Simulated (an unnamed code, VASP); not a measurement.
**CdGaC4N4 in VASP and in the unnamed code**

```
Cd Ga C N
1.0
     3.83408   -4.04245    0.00000
     3.83408    4.04245    0.00000
     0.00000    0.00000    7.68038
Cd Ga C N
1 1 4 4
Direct
  0.50000 0.50000 0.50000
  0.00000 0.00000 0.00000
  0.81314 0.81314 0.81281
  0.18686 0.18686 0.18719
  0.81314 0.81314 0.18719
  0.18686 0.18686 0.81281
  0.70598 0.70598 0.70447
  0.29402 0.29402 0.29553
  0.70598 0.70598 0.29553
  0.29402 0.29402 0.70447
```

Alike in both runs: functional PBE; k mesh 4 × 4 × 4; occupations gaussian, width 0.1 eV; no spin polarisation.

The unnamed code relaxed the structure, and its values are those at the end. VASP's run is a single point on that final structure, the one shown.

|  | VASP | unnamed code |
| --- | --- | --- |
| version | VASP 6.6.1 | unnamed code |
| potentials or method | VASP PAW PBE potentials, release 64 (Cd, Ga_d, C, N) | scalar-relativistic, plane waves, PAW |
| plane-wave cutoff (eV) | 520 | 420 |
| valence electrons in the cell | 61 | 69 |

The unnamed code gave:

| Item | Value |
| --- | --- |
| gap on the k mesh at the Fermi level (eV) | none |
| pressure (GPa) | 0.1 |
| rms of the force components (eV/Å) | 0.004 |

Task: Estimate VASP's values.

Result: gap on the k mesh at the Fermi level (eV): none; pressure (GPa): 0.5; rms of the force components (eV/Å): 0.187.

A gap of «none» marks a metal or a gap that the smearing closes. One of these differences is far larger than is usual between the two programs; its cause wasn't traced. VASP's potentials hold 61 valence electrons a cell and the unnamed code's 69, so a difference there can come from the potentials and not from the codes.

Noted on VASP's run: the standard files for N, O and F lose accuracy on very short bonds.

Time and hardware:

- unnamed code: 95 s of wall time on 1 thread of an AMD EPYC 7R13 (Zen 3), started by `dft run input.yaml --threads 1 --pin off --max-ram 2560MiB --backend cpu --events-out ev --progress --plain --runs-dir out`.

Each time is that of a single run on a shared host, so it is rough. The unnamed code's time covers its whole relaxation, of 7 steps. The unnamed code was a development build. These times show the scale of the cost.
